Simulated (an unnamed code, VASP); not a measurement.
## One calculation of Ga2Sb2CO, two programs

```
Sb Ga O C
1.0
     4.33438    0.00000    0.00000
    -2.16719    3.75368    0.00000
     0.00000    0.00000   23.31974
Sb Ga O C
2 2 1 1
Direct
  0.00000 0.00000 0.17153
  0.33333 0.66667 0.33016
  0.33333 0.66667 0.20947
  0.66667 0.33333 0.36320
  0.88889 0.00000 0.52186
  0.88889 0.00000 0.57118
```

Alike in both runs: task single point; functional PBE; dispersion D3(BJ); k mesh 6 × 6 × 1; occupations gaussian, width 0.1 eV; no spin polarisation.

```csv
,VASP,unnamed code
version,VASP 6.6.1,unnamed code
potentials or method,"VASP PAW PBE potentials, release 64 (Sb, Ga_d, O, C)","scalar-relativistic, plane waves, PAW"
plane-wave cutoff (eV),520,420
valence electrons in the cell,46,66
```

The unnamed code gave:

```
gap on the k mesh at the Fermi level (eV) : 0.04
least direct gap on the mesh (eV)         : 0.15
rms of the force components (eV/Å)        : 0.506
```

Q: Which values does VASP return?

A: gap on the k mesh at the Fermi level (eV): 0.04; least direct gap on the mesh (eV): 0.14; rms of the force components (eV/Å): 0.238.

One of these differences is far larger than is usual between the two programs; its cause wasn't traced. VASP's potentials hold 46 valence electrons a cell and the unnamed code's 66, so a difference there can come from the potentials and not from the codes.

Spin-orbit coupling is off throughout. Noted on VASP's run: the standard files for N, O and F lose accuracy on very short bonds.

Run times:

- unnamed code: 31 s of wall time on 1 thread of an Arm Neoverse V2, started by `dft run input.yaml --threads 1 --pin off --max-ram 3072MiB --backend cpu --events-out ev --progress --plain --runs-dir out`.

Each run was timed once on a host shared with other jobs, which can slow it. A run may also have computed things that aren't shown. The unnamed code was a development build. These times show the scale of the cost.
